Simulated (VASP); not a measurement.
Mg2BeS5: single point with PBE

The system is Mg2BeS5.

```
CELL_PARAMETERS angstrom
4.61080 0.00000 0.00000
0.00000 4.61080 0.00000
0.00000 0.00000 6.42548
ATOMIC_POSITIONS crystal
Mg 0.00000 0.00000 0.24526
Mg 0.00000 0.00000 0.75474
Be 0.50000 0.50000 0.50000
S 0.00000 0.50000 0.50000
S 0.50000 0.00000 0.50000
S 0.00000 0.50000 0.00000
S 0.50000 0.00000 0.00000
S 0.50000 0.50000 0.00000
```

The cell was generated, and may not be a known phase.

```yaml
Program: VASP 6.6.1
Task: single point
Functional: PBE
Potentials_or_basis: VASP PAW PBE potentials, release 64 (Mg, Be, S)
Cutoff: 600 eV
k_mesh: 4 × 4 × 2
Occupations: gaussian, width 0.2 eV
Spin: no spin polarisation
Dipole_correction: no
Further_INCAR_settings: ALGO = Normal; EDIFF = 1e-06; NBANDS = 28
```

| Quantity | Value |
| --- | --- |
| Pressure | 0.1 GPa |
| Largest force | 0.041 eV/Å |
| Band gap on the k mesh | zero (bands 18 and 19 overlap by 0.62 eV) |

Forces on the atoms (eV/Å):
```
Mg   0.000  0.000  0.041
Mg   0.000  0.000 -0.041
Be   0.000  0.000  0.000
S    0.000  0.000  0.000
S    0.000  0.000  0.000
S    0.000  0.000  0.000
S    0.000  0.000  0.000
S    0.000  0.000  0.000
```

Stress tensor (GPa, compression positive):
```
 0.13  0.00  0.00
 0.00  0.13  0.00
 0.00  0.00 -0.09
```

Levels at points of the mesh, in eV from the Fermi level:
```tsv
k point	band 15	band 16	band 17	band 18	band 19	band 20	band 21	band 22
(0.00, 0.00, 0.00)	-1.10	-1.10	0.19	0.24	0.54	1.25	3.08	3.08
(0.50, 0.00, 0.00)	-1.48	-0.60	-0.60	-0.20	0.03	3.18	3.62	4.37
(0.50, 0.50, 0.00)	-0.55	-0.35	-0.14	-0.14	0.18	0.59	0.68	3.28
(0.00, 0.00, 0.50)	-1.49	-1.28	-1.28	-0.72	1.46	1.79	2.83	4.62
(0.50, 0.00, 0.50)	-2.77	-2.69	-0.58	-0.50	-0.16	3.36	3.56	4.72
(0.50, 0.50, 0.50)	-0.51	-0.51	-0.41	-0.32	-0.11	0.68	1.53	2.98
```

Run time: 47 s on 1 thread of Intel(R) Xeon(R) Processor (Emerald Rapids), with other jobs on the host, peak memory 0.3 GiB.

Caveat: the k points lie up to 0.49 Å⁻¹ apart, too coarse for converged energies and pressures of a metal; semilocal functionals underestimate gaps, and a narrow one can read as zero.
